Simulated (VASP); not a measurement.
# Te2Mo in VASP: notebook, part 2 of 2

VASP 6.6.1. The steps go on from the part before.

## Step 3: Single point, PBE+D3(BJ) (layers slid over each other)

INCAR reads:

```
SYSTEM = Te2Mo
PREC = Accurate ; ENCUT = 520
EDIFF = 1E-6 ; ISMEAR = 0
SIGMA = 0.05 ; LREAL = .False.
LASPH = .True. ; NELM = 60
ALGO = Normal ; ISIF = 2
LWAVE = .False. ; LCHARG = .False.
LDIPOL = .True. ; IDIPOL = 3
DIPOL = 0.5 0.5 0.398 ; GGA = PE
IVDW = 12 ; NBANDS = 35
```

KPOINTS reads:

```
Automatic mesh
0
Gamma
  9 9 1
  0 0 0
```

POSCAR reads:

```
Te2Mo
1.0
    3.5038817216      0.0000000000      0.0000000000
   -1.7519408608      3.0344505828      0.0000000000
    0.0000000000      0.0000000000     24.7677194079
Te Mo
4 2
Direct
    0.3333333333      0.6666666667      0.1816881048
    0.3333333333      0.6666666667      0.3284056788
    0.8333333333      1.0000000000      0.4668923898
    0.8333333333      1.0000000000      0.6136099637
    0.6666666667      0.3333333333      0.2550468918
    0.5000000000      1.3333333333      0.5402511768
```

Potentials or basis: VASP PAW PBE potentials, release 64 (Te, Mo_sv).

On the command line:

```bash
> cat potpaw_PBE.64/Te/POTCAR potpaw_PBE.64/Mo_sv/POTCAR > POTCAR
> mpirun -np 1 vasp_std > vasp.out
```

OUTCAR:

```text
SYSTEM = Te2Mo
   PREC = Accurate
   ENCUT = 520
   EDIFF = 1E-6
   ISMEAR = 0
   LREAL = .False.
   LASPH = .True.
   NELM = 60
   ISIF = 2
   GGA = PE
   IVDW = 12
 IVDW          = 12

 ion  position               nearest neighbor table
   1  0.333  0.667  0.182-   5 2.72   5 2.72   5 2.72   2 3.63
   2  0.333  0.667  0.328-   5 2.72   5 2.72   5 2.72   1 3.63
   3  0.833  0.000  0.467-   6 2.72   6 2.72   6 2.72   4 3.63
   4  0.833  0.000  0.614-   6 2.72   6 2.72   6 2.72   3 3.63
   5  0.667  0.333  0.255-   1 2.72   2 2.72   1 2.72   2 2.72   1 2.72   2 2.72
   6  0.500  0.333  0.540-   4 2.72   4 2.72   4 2.72   3 2.72   3 2.72   3 2.72

  LATTYP: Found a hexagonal cell.
 ALAT       =     3.5038817216
 C/A-ratio  =     7.0686516771

  Lattice vectors:

 A1 = (   3.5038817216,   0.0000000000,   0.0000000000)
 A2 = (  -1.7519408608,   3.0344505828,   0.0000000000)
 A3 = (   0.0000000000,   0.0000000000,  24.7677194079)

Analysis of symmetry for initial positions (statically):
=====================================================================
 Subroutine PRICEL returns:
 Original cell was already a primitive cell.

 Routine SETGRP: Setting up the symmetry group for a
 hexagonal supercell.

 Subroutine GETGRP returns: Found  2 space group operations
 (whereof  1 operations were pure point group operations)
 out of a pool of 24 trial point group operations.

The static configuration has the point symmetry C_1 .
 The point group associated with its full space group is S_2 .

Analysis of symmetry for dynamics (positions and initial velocities):
=====================================================================
 Subroutine PRICEL returns:
 Original cell was already a primitive cell.

 Routine SETGRP: Setting up the symmetry group for a
 hexagonal supercell.

 Subroutine GETGRP returns: Found  2 space group operations
 (whereof  1 operations were pure point group operations)
 out of a pool of 24 trial point group operations.

The dynamic configuration has the point symmetry C_1 .
 The point group associated with its full space group is S_2 .

 Subroutine INISYM returns: Found  2 space group operations
 (whereof  1 operations are pure point group operations),
 and found     1 'primitive' translations

----------------------------------------------------------------------------------------

                                     Primitive cell

  volume of cell :     263.3392

  direct lattice vectors                    reciprocal lattice vectors
     3.503881722  0.000000000  0.000000000     0.285397762  0.164774474  0.000000000
    -1.751940861  3.034450583  0.000000000     0.000000000  0.329548949  0.000000000
     0.000000000  0.000000000 24.767719408     0.000000000  0.000000000  0.040375134

  length of vectors
     3.503881722  3.503881722 24.767719408     0.329548949  0.329548949  0.040375134

  position of ions in fractional coordinates (direct lattice)
     0.333333333  0.666666667  0.181688105
     0.333333333  0.666666667  0.328405679
     0.833333333  0.000000000  0.466892390
     0.833333333  0.000000000  0.613609964
     0.666666667  0.333333333  0.255046892
     0.500000000  0.333333333  0.540251177

  ion indices of the primitive-cell ions
   primitive index   ion index
                 1           1
                 2           2
                 3           3
                 4           4
[... 58 lines left out ...]
   total plane-waves  NPLWV = 150528
   dimension x,y,z NGX =    28 NGY =   28 NGZ =  192
   dimension x,y,z NGXF=    56 NGYF=   56 NGZF=  384
   ions per type =               4   2
   NGX,Y,Z   is equivalent  to a cutoff of  13.28, 13.28, 12.89 a.u.
   NGXF,Y,Z  is equivalent  to a cutoff of  26.57, 26.57, 25.77 a.u.
 SYSTEM =  Te2Mo
   PREC   = accura    normal or accurate (medium, high low for compatibility)
   ISTART =      0    job   : 0-new  1-cont  2-samecut
   ICHARG =      2    charge: 1-file 2-atom 10-const
   ISPIN  =      1    spin polarized calculation?
   LNONCOLLINEAR =      F non collinear calculations
   LSORBIT =      F    spin-orbit coupling
   LASPH  =      T    aspherical Exc in radial PAW
   ENCUT  =  520.0 eV  38.22 Ry    6.18 a.u.   6.51  6.51 46.05*2*pi/ulx,y,z
   NELM   =     60;   NELMIN=  2; NELMDL= -5     # of ELM steps
   EDIFF  = 0.1E-05   stopping-criterion for ELM
   LREAL  =      F    real-space projection
   EDIFFG = 0.1E-04   stopping-criterion for IOM
   NSW    =      0    number of steps for IOM
   IBRION =     -1    ionic relax: 0-MD 1-quasi-New 2-CG
   NFREE  =      0    steps in history (QN), initial steepest desc. (CG)
   ISIF   =      2    stress and relaxation
   ISYM   =      2    0-nonsym 1-usesym 2-fastsym
   POTIM  = 0.5000    time-step for ionic-motion
   TEBEG  =    0.0;   TEEND  =   0.0 temperature during run
   PSTRESS=    0.0 pullay stress
   NELECT =      52.0000    total number of electrons
   NUPDOWN=      -1.0000    fix difference up-down
   EMIN   =  10.00;   EMAX   =-10.00  energy-range for DOS
   EFERMI =   0.00;   METHOD = LEGACY
   ISMEAR =     0;   SIGMA  =   0.05  broadening in eV -4-tet -1-fermi 0-gaus
   EFERMI_NEDOS =   21; number of points for ismear=-14 and -15
   IALGO  =     38    algorithm
   IMIX   =      4    mixing-type and parameters
     AMIX     =   0.40;   BMIX     =  1.00
     AMIX_MAG =   1.60;   BMIX_MAG =  1.00
  volume/ion in A,a.u.               =      43.89       296.18
  Fermi-wavevector in a.u.,A,eV,Ry     =   0.953317  1.801508 12.365161  0.908814
  Thomas-Fermi vector in A             =   2.081961
   LORBIT       =      0    0 simple, 1 ext, 2 COOP (PROOUT), +10 PAW based schemes
   GGA     = PE    functional components
   LHFCALC =     F    Hartree Fock is set to
   AEXX    =    0.0000 exact exchange contribution
   IVDW    =    12    specifies the selected vdW correction
   LEPSILON=     F    determine dielectric tensor
   LRPA    =     F    only Hartree local field effects (RPA)
 non-spin polarized calculation
 Gauss-broadening in eV      SIGMA  =   0.05
  energy-cutoff  :      520.00
  volume of cell :      263.34
 maximum number of plane-waves:      7173
 NGX is ok and might be reduce to    28

 dipolmoment           0.000000      0.000000      0.000141 electrons x Angstroem

 number of electron      52.0000000 magnetization

 dipolmoment           0.000000      0.000000     -0.000001 electrons x Angstroem

 Free energy of the ion-electron system (eV)
  ---------------------------------------------------
  ext. energy  EPLUGINS =         0.00000000
  ---------------------------------------------------
  free energy    TOTEN  =       -35.94063757 eV

  energy without entropy =      -35.94063757  energy(sigma->0) =      -35.94063757

 E-fermi :   2.8685     XC(G=0):  -6.3833

 val. band max:        2.4881153618   @ k =   0.3333   0.3333   0.0000
 cond. band min:       3.5783382176   @ k =  -0.4444   0.2222   0.0000
 fundamental gap:      1.0902228558
 Fermi energy:         2.8685279730

 k-point     1 :       0.0000    0.0000    0.0000
  band No.  band energies     occupation
      1     -58.1815      2.00000
      2     -58.1815      2.00000
      3     -32.3595      2.00000
      4     -32.3595      2.00000
      5     -32.2150      2.00000
      6     -32.2150      2.00000
[... 901 lines left out ...]
     34       6.1454      0.00000
     35       7.2885      0.00000

 [... further k-points ...]

------------------------ aborting loop because EDIFF is reached ----------------------------------------

 vacuum level on the upper side and lower side of the slab       (xc-potential included)        -0.126        -0.126

 Edisp (eV)   -2.79967

 E8    (eV) :    -1.3245

  FORCE on cell =-STRESS in cart. coord.  units (eV):
  Direction    XX          YY          ZZ          XY          YZ          ZX
  --------------------------------------------------------------------------------------
  -------------------------------------------------------------------------------------
  Total      -0.02157    -0.03597     0.00665     0.14187     0.21315     0.20160
  in kB      -0.13121    -0.21885     0.04044     0.86315     1.29685     1.22652
  external pressure =       -0.10 kB  Pullay stress =        0.00 kB

 VOLUME and BASIS-vectors are now :
 -----------------------------------------------------------------------------
  energy-cutoff  :      520.00
  volume of cell :      263.34
      direct lattice vectors                 reciprocal lattice vectors
     3.503881722  0.000000000  0.000000000     0.285397762  0.164774474  0.000000000
    -1.751940861  3.034450583  0.000000000     0.000000000  0.329548949  0.000000000
     0.000000000  0.000000000 24.767719408     0.000000000  0.000000000  0.040375134

 POSITION                                       TOTAL-FORCE (eV/Angst)
 -----------------------------------------------------------------------------------
     -0.00000      2.02297      4.50000        -0.003549      0.001818     -0.006270
     -0.00000      2.02297      8.13386        -0.039756     -0.035435     -0.043732
      2.91990      0.00000     11.56386         0.039756      0.035435      0.043732
      2.91990      0.00000     15.19772         0.003549     -0.001818      0.006270
      1.75194      1.01148      6.31693        -0.003959     -0.015834      0.021766
      1.16796      1.01148     13.38079         0.003959      0.015834     -0.021766
 -----------------------------------------------------------------------------------
    total drift:                                0.000004     -0.000010      0.000003

  FREE ENERGIE OF THE ION-ELECTRON SYSTEM (eV)
  ---------------------------------------------------
  free  energy   TOTEN  =       -38.7403045755 eV

  energy  without entropy=      -38.7403045755  energy(sigma->0) =      -38.74030458

 vacuum level on the upper side and lower side of the slab         7.209         7.209
```

Wall time 4.7 min (1 thread of Intel Xeon 6975P-C (Granite Rapids), shared host); peak memory 0.56 GiB.

Results:

```yaml
Free_energy: -38.7403 eV
Largest_force: 0.069 eV/Å
Band_gap_on_the_k_mesh: 1.09 eV (least direct gap 1.15 eV)
Dispersion_energy_per_atom: -0.467 eV
```

Forces in eV/Å, atoms in the order of the input:
```
Te  -0.004  0.002 -0.006
Te  -0.040 -0.035 -0.044
Te   0.040  0.035  0.044
Te   0.004 -0.002  0.006
Mo  -0.004 -0.016  0.022
Mo   0.004  0.016 -0.022
```

Caveat: the cell differs from its parent crystal (layers slid over each other); spin-orbit coupling is left out, which moves the levels of the heavy elements.
